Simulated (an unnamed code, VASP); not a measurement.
# Two plane-wave programs on Si5O

```
CELL_PARAMETERS angstrom
-2.70058 2.70058 3.08042
2.70058 -2.70058 3.08042
2.70058 2.70058 -3.08042
ATOMIC_POSITIONS crystal
Si 0.50000 0.50000 0.50000
Si 0.00000 0.00000 0.50000
Si 0.50000 0.00000 0.00000
Si 0.00000 0.50000 0.00000
Si 0.00000 0.00000 0.00000
O 0.50000 0.50000 0.00000
```

Alike in both runs: task relaxation of cell and atoms; functional PBE; k mesh 10 × 10 × 10; occupations gaussian, width 0.1 eV; no spin polarisation.

|  | VASP | unnamed code |
| --- | --- | --- |
| version | VASP 6.6.1 | unnamed code |
| potentials or method | VASP PAW PBE potentials, release 64 (Si, O) | scalar-relativistic, plane waves, PAW |
| plane-wave cutoff (eV) | 600 | 420 |
| valence electrons in the cell | 26 | 26 |

```tsv
	VASP	unnamed code	unnamed code less VASP
gap on the k mesh at the Fermi level, each at its own relaxed structure (eV)	none	none	-
relaxed volume (Å³/atom)	15.07	15.08	+0.003
relaxed length of the cell vector where the two differ most in proportion (Å)	4.922	4.922	-0.0002
```

A gap of «none» marks a metal or a gap that the smearing closes.

Time and hardware:

- unnamed code: 127 s of wall time on 1 thread of an Intel Xeon at 2.5 GHz (Skylake/Cascade Lake), started by `dft run input.yaml --threads 1 --pin off --max-ram 2560MiB --backend cpu --events-out ev --progress --plain --runs-dir out`.

Each run was timed once on a shared host, so it is rough. The unnamed code's time covers its whole relaxation, of 6 steps. The unnamed code was a development build.
